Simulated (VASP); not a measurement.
Na, 2 atoms in the cell. It takes space group Fd-3m (No. 227, cubic). The conventional cell has a = 5.776 Å, b = 5.776 Å, c = 5.776 Å, α = 90.00°, β = 90.00°, γ = 90.00°. Na (site symmetry -43m) has 4 Na at 2.50 Å within 3.3 Å. This isn't the form of Na at room conditions, which is bcc.

| Property | Result |
| --- | --- |
| Program | VASP 6.6.1 |
| Task | single point |
| Functional | LDA |
| Potentials or basis | VASP PAW LDA potentials, release 64 (Na_pv) |
| Cutoff | 520 eV |
| k mesh | 10 × 10 × 10 |
| Occupations | fermi-dirac, width 0.08 eV |
| Spin | no spin polarisation |
| Dipole correction | no |
| Further INCAR settings | ALGO = Normal; EDIFF = 1e-07; NBANDS = 14 |

Potentials or basis: VASP PAW LDA potentials, release 64 (Na_pv).

Run with:

```console
$ cat potpaw_LDA.64/Na_pv/POTCAR > POTCAR
$ mpirun -np 1 vasp_std > vasp.out
```

Hardware: 1 thread of Intel(R) Xeon(R) Platinum 8275CL CPU @ 3.00GHz (Skylake/Cascade Lake), with other jobs on the host.

Task: Estimate the wall time of this run.

Result: Run time: 21 s on 1 thread of Intel(R) Xeon(R) Platinum 8275CL CPU @ 3.00GHz (Skylake/Cascade Lake), with other jobs on the host, peak memory 0.15 GiB. Counts: scf iterations 11, k points 47.
